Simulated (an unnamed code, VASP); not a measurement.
InP: VASP beside the unnamed code

Contents of INCAR:

```
ALGO = Normal
EDIFF = 1E-6
ENCUT = 500
GGA = CA
GGA_COMPAT = F
ISIF = 2
ISMEAR = 0
LASPH = T
LCHARG = F
LREAL = F
LWAVE = F
NBANDS = 16
NELM = 120
PREC = Accurate
SIGMA = 0.05
```

File KPOINTS:

```
k-points
0
Gamma
  10 10 10
```

File POSCAR:

```
InP
1.0
    0.0000000000      2.9305000000      2.9305000000
    2.9305000000      0.0000000000      2.9305000000
    2.9305000000      2.9305000000      0.0000000000
In P
1 1
Direct
    0.0000000000      0.0000000000      0.0000000000
    0.7500000000      0.7500000000      0.7500000000
```

Input for the unnamed code:

```yaml
crystal:
  lattice:
    - [0.0, 2.9305, 2.9305]
    - [2.9305, 0.0, 2.9305]
    - [2.9305, 2.9305, 0.0]
  atoms:
    - { symbol: In, position: [0.0, 0.0, 0.0] }
    - { symbol: P, position: [0.75, 0.75, 0.75] }
basis:
  ecutwfc: 420
kpoints:
  mp_grid: { grid: [10, 10, 10] }
hamiltonian:
  xc: lda
scf:
  occupations: { method: gaussian, width: 0.05 }
output:
  forces: true
  stress: true
  eigenvalues: true
```

Alike in both runs: task single point; functional LDA; k mesh 10 × 10 × 10; occupations gaussian, width 0.05 eV; no spin polarisation.

```csv
,VASP,unnamed code
version,VASP 6.6.1,unnamed code
potentials or method,"VASP PAW LDA potentials, release 64 (In_d, P)","scalar-relativistic, plane waves, PAW"
plane-wave cutoff (eV),500,420
valence electrons in the cell,18,18
```

|  | VASP | unnamed code | unnamed code less VASP |
| --- | --- | --- | --- |
| gap on the k mesh at the Fermi level (eV) | 0.51 | 0.48 | -0.029 |
| least direct gap on the mesh (eV) | 0.51 | 0.48 | -0.029 |
| pressure (GPa) | -1.2 | -1.2 | -0.02 |

LDA's correlation is that of Perdew and Zunger in VASP and of Perdew and Wang (1992) in the unnamed code.
